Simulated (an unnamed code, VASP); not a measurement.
**One calculation of Ga2O3, two programs**

File INCAR:

```
PREC = Accurate ; ENCUT = 520
EDIFF = 1E-8 ; ISMEAR = -1
SIGMA = 0.02 ; LREAL = False
LASPH = True ; NELM = 60
ALGO = Normal ; ISIF = 2
LWAVE = False ; LCHARG = False
GGA = PS ; LEFG = True
NBANDS = 55 ; KPAR = 4
```

KPOINTS

```
regular mesh
0
Gamma
  10 10 6
```

Contents of POSCAR:

```
Ga2O3
1.0
    6.1070000000     -1.5185500000      0.0000000000
    6.1070000000      1.5185500000      0.0000000000
   -1.3859888959      0.0000000000      5.6300087380
Ga O
4 6
Direct
    0.0911833854      0.0911833854      0.7953103732
    0.9088166146      0.9088166146      0.2046896268
    0.6595088908      0.6595088908      0.3127354657
    0.3404911092      0.3404911092      0.6872645343
    0.1689536157      0.1689536157      0.1084335272
    0.8310463843      0.8310463843      0.8915664728
    0.1722026499      0.1722026499      0.5603133890
    0.8277973501      0.8277973501      0.4396866110
    0.4967068351      0.4967068351      0.2537038787
    0.5032931649      0.5032931649      0.7462961213
```

Input for the unnamed code:

```yaml
crystal:
  lattice:
    - [6.107, -1.51855, 0.0]
    - [6.107, 1.51855, 0.0]
    - [-1.3859888959, 0.0, 5.630008738]
  atoms:
    - { symbol: Ga, position: [0.0911833854, 0.0911833854, 0.7953103732] }
    - { symbol: Ga, position: [0.9088166146, 0.9088166146, 0.2046896268] }
    - { symbol: Ga, position: [0.6595088908, 0.6595088908, 0.3127354657] }
    - { symbol: Ga, position: [0.3404911092, 0.3404911092, 0.6872645343] }
    - { symbol: O, position: [0.1689536157, 0.1689536157, 0.1084335272] }
    - { symbol: O, position: [0.8310463843, 0.8310463843, 0.8915664728] }
    - { symbol: O, position: [0.1722026499, 0.1722026499, 0.560313389] }
    - { symbol: O, position: [0.8277973501, 0.8277973501, 0.439686611] }
    - { symbol: O, position: [0.4967068351, 0.4967068351, 0.2537038787] }
    - { symbol: O, position: [0.5032931649, 0.5032931649, 0.7462961213] }
kpoints:
  mp_grid: { grid: [10, 10, 6] }
scf:
  occupations: { method: fermi_dirac, width: 0.02 }
hamiltonian:
  xc: pbesol
  pseudopotentials: { kind: paw }
output:
  forces: true
  stress: true
  populations: true
  efg:
    quadrupole_moments_barn: { Ga: 0.107, O: -0.02558 }
    contact_densities: true
```

Alike in both runs: task electric field gradients; functional PBEsol; k mesh 10 × 10 × 6; occupations fermi-dirac, width 0.02 eV; no spin polarisation.

|  | VASP | unnamed code |
| --- | --- | --- |
| version | VASP 6.6.1 | unnamed code |
| potentials or method | VASP PAW PBE potentials, release 64 (Ga_d, O) | plane-wave PAW, scalar-relativistic |
| plane-wave cutoff (eV) | 520 | 420 |
| valence electrons in the cell | 88 | 88 |

The unnamed code gave:

```
gap on the k mesh at the Fermi level (eV)                     : 2.28
pressure (GPa)                                                : 1.3
traceless stress, the component that is largest in VASP (GPa) : -0.10
rms of the force components (eV/Å)                            : 0.038
size of Vzz on the site where it differs most (V/Å²)          : 35.7
```

Q: Which values does VASP return?

A: gap on the k mesh at the Fermi level (eV): 2.28; pressure (GPa): 1.7; traceless stress, the component that is largest in VASP (GPa): -0.18; rms of the force components (eV/Å): 0.035; size of Vzz on the site where it differs most (V/Å²): 31.9.

VASP's potentials were made for PBE, not for PBEsol. Atom by atom the forces differ by 0.009 eV/Å (rms over components). One of these differences is far larger than is usual between the two programs; its cause wasn't traced.

Time and hardware:

- unnamed code: 11 s of wall time on 4 threads of an AMD EPYC 9R14 (Zen 4), started by `dft run input.yaml --threads 4 --pin off --max-ram 8192MiB --backend cpu --events-out ev --progress --plain --runs-dir out`.

Each time is that of a single run on a host shared with other jobs, which can slow it. A time includes anything else that the run computed. The unnamed code was a development build. These times show the scale of the cost.
